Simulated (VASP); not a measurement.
# WAu (F-43m) in VASP: settings compared, part 2 of 2

VASP 6.6.1.

## (5) Single point, PBEsol-based global hybrid with 25 % exact exchange

This run uses another cell than the first one, of 23.31 Å³/atom.

The input, POSCAR:

```
WAu
1.0
    0.0000000000      2.8566026160      2.8566026160
    2.8566026160      0.0000000000      2.8566026160
    2.8566026160      2.8566026160      0.0000000000
W Au
1 1
Direct
    0.0000000000      0.0000000000      0.0000000000
    0.7500000000      0.7500000000      0.7500000000
```

The input, INCAR.step1:

```
  PREC = Accurate
  ENCUT = 520
  EDIFF = 1E-5
  ISMEAR = -1
  SIGMA = 0.05
  LREAL = False
  LASPH = True
  NELM = 60
  ALGO = Normal
  ISIF = 2
  LWAVE = True
  LCHARG = False
  NBANDS = 20
  GGA = PE
```

The input, INCAR.step2:

```
  PREC = Accurate
  ENCUT = 520
  EDIFF = 1E-6
  ISMEAR = -1
  SIGMA = 0.05
  LREAL = False
  LASPH = True
  NELM = 60
  ALGO = Normal
  ISIF = 2
  LWAVE = False
  LCHARG = False
  GGA = PS
  LHFCALC = True
  AEXX = 0.25
  PRECFOCK = Normal
  NBANDS = 20
  ISTART = 1
```

The input, KPOINTS:

```
regular mesh
0
Gamma
  4 4 4
```

Potentials or basis: VASP PAW PBE potentials, release 64 (W_sv, Au).

Command:

```bash
$ cat potpaw_PBE.64/W_sv/POTCAR potpaw_PBE.64/Au/POTCAR > POTCAR
$ cp INCAR.step1 INCAR
$ mpirun -np 1 vasp_std > vasp.out
$ cp INCAR.step2 INCAR
$ mpirun -np 1 vasp_std > vasp.out
```

OUTCAR:

```text
PREC = Accurate
   ENCUT = 520
   EDIFF = 1E-6
   ISMEAR = -1
   LREAL = False
   LASPH = True
   NELM = 60
   ISIF = 2
   GGA = PS
   LHFCALC = True
   AEXX = 0.25
   PRECFOCK = Normal
   ISTART = 1

 ion  position               nearest neighbor table
   1  0.000  0.000  0.000-   2 2.47   2 2.47   2 2.47   2 2.47
   2  0.750  0.750  0.750-   1 2.47   1 2.47   1 2.47   1 2.47

  LATTYP: Found a face centered cubic cell.
 ALAT       =     5.7132052320

  Lattice vectors:

 A1 = (   0.0000000000,   2.8566026160,   2.8566026160)
 A2 = (   2.8566026160,   0.0000000000,   2.8566026160)
 A3 = (   2.8566026160,   2.8566026160,   0.0000000000)

Analysis of symmetry for initial positions (statically):
=====================================================================
 Subroutine PRICEL returns:
 Original cell was already a primitive cell.

 Routine SETGRP: Setting up the symmetry group for a
 face centered cubic supercell.

 Subroutine GETGRP returns: Found 24 space group operations
 (whereof 24 operations were pure point group operations)
 out of a pool of 48 trial point group operations.

The static configuration has the point symmetry T_d .

Analysis of symmetry for dynamics (positions and initial velocities):
=====================================================================
 Subroutine PRICEL returns:
 Original cell was already a primitive cell.

 Routine SETGRP: Setting up the symmetry group for a
 face centered cubic supercell.

 Subroutine GETGRP returns: Found 24 space group operations
 (whereof 24 operations were pure point group operations)
 out of a pool of 48 trial point group operations.

The dynamic configuration has the point symmetry T_d .

 Subroutine INISYM returns: Found 24 space group operations
 (whereof 24 operations are pure point group operations),
 and found     1 'primitive' translations

----------------------------------------------------------------------------------------

                                     Primitive cell

  volume of cell :      46.6208

  direct lattice vectors                    reciprocal lattice vectors
     0.000000000  2.856602616  2.856602616    -0.175033096  0.175033096  0.175033096
     2.856602616  0.000000000  2.856602616     0.175033096 -0.175033096  0.175033096
     2.856602616  2.856602616  0.000000000     0.175033096  0.175033096 -0.175033096

  length of vectors
     4.039846162  4.039846162  4.039846162     0.303166215  0.303166215  0.303166215

  position of ions in fractional coordinates (direct lattice)
     0.000000000  0.000000000  0.000000000
     0.750000000  0.750000000  0.750000000

  ion indices of the primitive-cell ions
   primitive index   ion index
                 1           1
                 2           2

----------------------------------------------------------------------------------------

 KPOINTS: regular mesh

Automatic generation of k-mesh.
 Grid dimensions read from file:
 generate k-points for:    4    4    4

 Generating k-lattice:

  Cartesian coordinates                     Fractional coordinates (reciprocal lattice)
    -0.043758274  0.043758274  0.043758274     0.250000000  0.000000000  0.000000000
     0.043758274 -0.043758274  0.043758274     0.000000000  0.250000000  0.000000000
     0.043758274  0.043758274 -0.043758274     0.000000000  0.000000000  0.250000000

  Length of vectors
     0.075791554  0.075791554  0.075791554

  Shift w.r.t. Gamma in fractional coordinates (k-lattice)
     0.000000000  0.000000000  0.000000000

 Subroutine IBZKPT returns following result:
 ===========================================

 Found      8 irreducible k-points:

 Following reciprocal coordinates:
            Coordinates               Weight
  0.000000  0.000000  0.000000      1.000000
  0.250000  0.000000  0.000000      8.000000
  0.500000  0.000000  0.000000      4.000000
  0.250000  0.250000  0.000000      6.000000
  0.500000  0.250000  0.000000     24.000000
 -0.250000  0.250000  0.000000     12.000000
  0.500000  0.500000  0.000000      3.000000
 -0.250000  0.500000  0.250000      6.000000
   k-points           NKPTS =      8   k-points in BZ     NKDIM =     64   number of bands    NBANDS=     20
   number of dos      NEDOS =    301   number of ions     NIONS =      2
   total plane-waves  NPLWV =  27000
   dimension x,y,z NGX =    30 NGY =   30 NGZ =   30
   dimension x,y,z NGXF=    60 NGYF=   60 NGZF=   60
   ions per type =               1   1
   NGX,Y,Z   is equivalent  to a cutoff of  12.35, 12.35, 12.35 a.u.
   NGXF,Y,Z  is equivalent  to a cutoff of  24.69, 24.69, 24.69 a.u.
 SYSTEM =  unknown system
   PREC   = accura    normal or accurate (medium, high low for compatibility)
   ISTART =      1    job   : 0-new  1-cont  2-samecut
   ICHARG =      0    charge: 1-file 2-atom 10-const
   ISPIN  =      1    spin polarized calculation?
   LNONCOLLINEAR =      F non collinear calculations
   LSORBIT =      F    spin-orbit coupling
   LASPH  =      T    aspherical Exc in radial PAW
   ENCUT  =  520.0 eV  38.22 Ry    6.18 a.u.   7.51  7.51  7.51*2*pi/ulx,y,z
   NELM   =     60;   NELMIN=  2; NELMDL=  0     # of ELM steps
   EDIFF  = 0.1E-05   stopping-criterion for ELM
   LREAL  =      F    real-space projection
   EDIFFG = 0.1E-04   stopping-criterion for IOM
   NSW    =      0    number of steps for IOM
   IBRION =     -1    ionic relax: 0-MD 1-quasi-New 2-CG
   NFREE  =      0    steps in history (QN), initial steepest desc. (CG)
   ISIF   =      2    stress and relaxation
   ISYM   =      3    0-nonsym 1-usesym 2-fastsym
   POTIM  = 0.5000    time-step for ionic-motion
   TEBEG  =    0.0;   TEEND  =   0.0 temperature during run
   PSTRESS=    0.0 pullay stress
   NELECT =      25.0000    total number of electrons
   NUPDOWN=      -1.0000    fix difference up-down
   EMIN   =  10.00;   EMAX   =-10.00  energy-range for DOS
   EFERMI =   0.00;   METHOD = LEGACY
   ISMEAR =    -1;   SIGMA  =   0.05  broadening in eV -4-tet -1-fermi 0-gaus
   EFERMI_NEDOS =   21; number of points for ismear=-14 and -15
   IALGO  =     38    algorithm
   IMIX   =      1    mixing-type and parameters
     AMIX     =   0.40;   BMIX     =  1.00
     AMIX_MAG =   1.60;   BMIX_MAG =  1.00
  volume/ion in A,a.u.               =      23.31       157.31
  Fermi-wavevector in a.u.,A,eV,Ry     =   1.330031  2.513394 24.068457  1.768982
  Thomas-Fermi vector in A             =   2.459148
   LORBIT       =      0    0 simple, 1 ext, 2 COOP (PROOUT), +10 PAW based schemes
   GGA     = PS    functional components
   LHFCALC =     T    Hartree Fock is set to
   PRECFOCK=normal    Normal, Fast or Accurate (Low or Medium for compatibility)
   ENCUT4O =  -1.0   cutoff for four orbital integrals eV
   NKREDX  =     1    reduce k-point grid by
   NKREDY  =     1    reduce k-point grid by
   NKREDZ  =     1    reduce k-point grid by
   AEXX    =    0.2500 exact exchange contribution
   HFSCREEN=    0.0000 screening length (either q_TF or 0.3 A-1)
   HFSCREENC=   0.0000 screening length for correlation (either q_TF or 0.3 A-1)
   ENCUTFOCK=  -1.0 apply spherical cutoff to Coloumb kernel
   IVDW    =     0    specifies the selected vdW correction
   LEPSILON=     F    determine dielectric tensor
   LRPA    =     F    only Hartree local field effects (RPA)
 non-spin polarized calculation
  energy-cutoff  :      520.00
  volume of cell :       46.62
 maximum number of plane-waves:      1283
  NGX = 24; NGY = 24; NGZ = 24

 number of electron      25.0000001 magnetization

 Free energy of the ion-electron system (eV)
  ---------------------------------------------------
  ext. energy  EPLUGINS =         0.00000000
  ---------------------------------------------------
  free energy    TOTEN  =       -15.95908927 eV

  energy without entropy =      -15.94218334  energy(sigma->0) =      -15.95063631

 E-fermi :   5.8627     XC(G=0):  -8.7617

 val. band max:        5.3195113187   @ k =   0.5000   0.2500   0.0000
 cond. band min:       5.9431816777   @ k =   0.5000   0.2500   0.0000
 fundamental gap:      0.6236703590
 Fermi energy:         5.8627167941

 k-point     1 :       0.0000    0.0000    0.0000
  band No.  band energies     occupation
      1     -73.2963      2.00000
      2     -35.9945      2.00000
      3     -35.9945      2.00000
      4     -35.9945      2.00000
      5      -3.4005      2.00000
      6      -1.5933      2.00000
[... 12 lines left out ...]
     19      18.3641      0.00000
[... 145 lines left out ...]
      4     -36.0010      2.00000
      5      -2.0996      2.00000
      6      -2.0674      2.00000
[... 12 lines left out ...]
     19      19.6999      0.00000
     20      19.8518      0.00000

------------------------ aborting loop because EDIFF is reached ----------------------------------------

  FORCE on cell =-STRESS in cart. coord.  units (eV):
  Direction    XX          YY          ZZ          XY          YZ          ZX
  --------------------------------------------------------------------------------------
  -------------------------------------------------------------------------------------
  Total       -0.0018325     -0.0018325     -0.0018325      0.0000000      0.0000000     -0.0000000
  in kB       -0.0629767     -0.0629767     -0.0629767      0.0000000      0.0000000     -0.0000000
  external PRESSURE =      -0.0629767 kB  Pullay stress =       0.0000000 kB

 VOLUME and BASIS-vectors are now :
 -----------------------------------------------------------------------------
  energy-cutoff  :      520.00
  volume of cell :       46.62
      direct lattice vectors                 reciprocal lattice vectors
     0.000000000  2.856602616  2.856602616    -0.175033096  0.175033096  0.175033096
     2.856602616  0.000000000  2.856602616     0.175033096 -0.175033096  0.175033096
     2.856602616  2.856602616  0.000000000     0.175033096  0.175033096 -0.175033096

 POSITION                                       TOTAL-FORCE (eV/Angst)
 -----------------------------------------------------------------------------------
      0.00000      0.00000      0.00000         0.000000      0.000000      0.000000
      4.28490      4.28490      4.28490        -0.000000     -0.000000     -0.000000
 -----------------------------------------------------------------------------------
    total drift:                               -0.000000      0.000004      0.000004

  FREE ENERGIE OF THE ION-ELECTRON SYSTEM (eV)
  ---------------------------------------------------
  free  energy   TOTEN  =       -15.9590892743 eV

  energy  without entropy=      -15.9421833389  energy(sigma->0) =      -15.95063631
```

It took 36 min on 1 thread of Intel Xeon 8259CL, shared host; peak memory 0.2 GiB.

Results:

* Free energy: -15.9591 eV
* Pressure: 0.0 GPa
* Band gap on the k mesh: zero (an odd number of electrons rules out a gap without spin polarisation)

Levels at points of the mesh, in eV from the Fermi level:
```csv
k point,band 11,band 12,band 13,band 14,band 15,band 16
"(0.00, 0.00, 0.00)",-1.59,-1.59,-1.59,2.42,2.42,9.76
"(0.50, 0.00, 0.00)",-2.73,-0.78,-0.78,2.10,2.10,2.84
"(0.50, 0.50, 0.00)",-3.77,1.03,1.80,2.07,2.07,3.86
```

Caveat: the k points lie up to 0.48 Å⁻¹ apart, too coarse for converged energies and pressures of a metal; the PAW data sets were made with another functional, which shifts forces and pressure a little; spin-orbit coupling is left out, which moves the levels of the heavy elements.

## (6) Single point, B3LYP

This run uses another cell than the first one, of 24.96 Å³/atom.

The input, POSCAR:

```
WAu
1.0
    0.0000000000      2.9225019323      2.9225019323
    2.9225019323      0.0000000000      2.9225019323
    2.9225019323      2.9225019323      0.0000000000
W Au
1 1
Direct
    0.0000000000      0.0000000000      0.0000000000
    0.7500000000      0.7500000000      0.7500000000
```

The input, INCAR.step1:

```
PREC = Accurate ; ENCUT = 520
EDIFF = 1E-5 ; ISMEAR = -1
SIGMA = 0.05 ; LREAL = False
LASPH = True ; NELM = 60
ALGO = Normal ; ISIF = 2
LWAVE = True ; LCHARG = False
GGA = PE ; NBANDS = 20
```

The input, INCAR.step2:

```
PREC = Accurate ; ENCUT = 520
EDIFF = 1E-7 ; ISMEAR = -1
SIGMA = 0.05 ; LREAL = False
LASPH = True ; NELM = 60
ALGO = Normal ; ISIF = 2
LWAVE = False ; LCHARG = False
GGA = B3 ; LHFCALC = True
AEXX = 0.2 ; AGGAX = 0.72
AGGAC = 0.81 ; ALDAC = 0.19
PRECFOCK = Normal ; ISTART = 1
NBANDS = 20
```

KPOINTS is that of step 5.

Potentials or basis: VASP PAW PBE potentials, release 64 (W_sv, Au).

Command:

```bash
$ cat potpaw_PBE.64/W_sv/POTCAR potpaw_PBE.64/Au/POTCAR > POTCAR
$ cp INCAR.step1 INCAR
$ mpirun -np 1 vasp_std > vasp.out
$ cp INCAR.step2 INCAR
$ mpirun -np 1 vasp_std > vasp.out
```

It took 22 min on 1 thread of Intel Xeon 8259CL, shared host; peak memory 0.21 GiB.

Results (log left out):

| Property | Result |
| --- | --- |
| Free energy | -12.9714 eV |
| Pressure | 0.5 GPa |
| Band gap on the k mesh | zero (an odd number of electrons rules out a gap without spin polarisation) |

Levels at points of the mesh, in eV from the Fermi level:
| k point | band 10 | band 11 | band 12 | band 13 | band 14 | band 15 | band 16 | band 17 |
| --- | --- | --- | --- | --- | --- | --- | --- | --- |
| (0.00, 0.00, 0.00) | -6.80 | -1.29 | -1.29 | -1.29 | 1.98 | 1.98 | 9.35 | 12.03 |
| (0.50, 0.00, 0.00) | -5.84 | -2.21 | -0.71 | -0.71 | 1.82 | 1.82 | 2.53 | 8.54 |
| (0.50, 0.50, 0.00) | -4.74 | -3.35 | 0.73 | 1.76 | 1.86 | 1.86 | 3.33 | 3.94 |

Caveat: the k points lie up to 0.47 Å⁻¹ apart, too coarse for converged energies and pressures of a metal; the PAW data sets were made with another functional, which shifts forces and pressure a little; spin-orbit coupling is left out, which moves the levels of the heavy elements.

## (7) Summary

| level | cell | share of exact exchange | screening parameter | gap on the mesh (eV) | pressure (GPa) |
| --- | --- | --- | --- | --- | --- |
| PBEsol-based global hybrid with 25 % exact exchange | a = 3.886 Å, angles 60.0°, 2 atoms | 0.25 | - | none | 24.0 |
| B3LYP | a = 3.886 Å, angles 60.0°, 2 atoms | 0.2 | - | none | 37.0 |
| PBEsol-based screened hybrid with 25 % exact exchange | a = 3.886 Å, angles 60.0°, 2 atoms | 0.25 | 0.207 1/Å | none | 24.5 |
| PBEsol-based global hybrid with 25 % exact exchange | a = 4.040 Å, angles 60.0°, 2 atoms | 0.25 | - | none | 0.0 |
| B3LYP | a = 4.133 Å, angles 60.0°, 2 atoms | 0.2 | - | none | 0.5 |

Alike in all rows: task single point; potentials or basis VASP PAW PBE potentials, release 64 (W_sv, Au); no spin polarisation; k mesh 4 × 4 × 4; cutoff (eV) 520; smearing fermi-dirac 0.05 eV.

Caveats: all runs use coarse meshes; the PAW data sets were made with another functional, which shifts forces and pressure a little; spin-orbit coupling is left out, which moves the levels of the heavy elements.

Absolute energies hang on the potentials; compare differences alone.

The gap in the log of VASP goes by the Fermi energy; the results here count the filled bands.